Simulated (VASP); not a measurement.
A run of VASP 6.6.1 is set up as follows.

Contents of INCAR:

```
SYSTEM = CdSe
PREC = Accurate ; ENCUT = 520
EDIFF = 1E-6 ; ISMEAR = 0
SIGMA = 0.1 ; LREAL = .FALSE.
LASPH = .TRUE. ; NELM = 100
ALGO = Normal ; ISIF = 2
LWAVE = .FALSE. ; LCHARG = .TRUE.
GGA = PE ; LELF = .TRUE.
LVHAR = .TRUE. ; NBANDS = 16
```

Contents of KPOINTS:

```
regular mesh
0
G
  6 6 4
  0 0 0
```

POSCAR

```
CdSe
1.0
    3.8959654488      0.0000000000      0.0000000000
    0.0000000000      3.8959654488      0.0000000000
    0.0000000000      0.0000000000      4.9959936245
Cd Se
1 1
Direct
    0.0000000000      0.0000000000      0.0000000000
    0.0000000000      0.0000000000      0.5000000000
```

Potentials or basis: VASP PAW PBE potentials, release 64 (Cd, Se).

Launch:

```bash
$ cat potpaw_PBE.64/Cd/POTCAR potpaw_PBE.64/Se/POTCAR > POTCAR
$ mpirun -np 1 vasp_std > vasp.out
```

Question: Predict the band gap on the k mesh.

Answer: Zero (bands 9 and 10 overlap by 1.01 eV).

Question: Predict the pressure.

Answer: 0.4 GPa.

Stress tensor (GPa, compression positive):
```
0.07 0.00 0.00
0.00 0.07 0.00
0.00 0.00 1.07
```

Timing: the PBE single point behind this (2 atoms in its input) needed 14 s (wall time) on one MPI rank of Intel Xeon 6975P-C (Granite Rapids). The host was shared, so the time is rough.
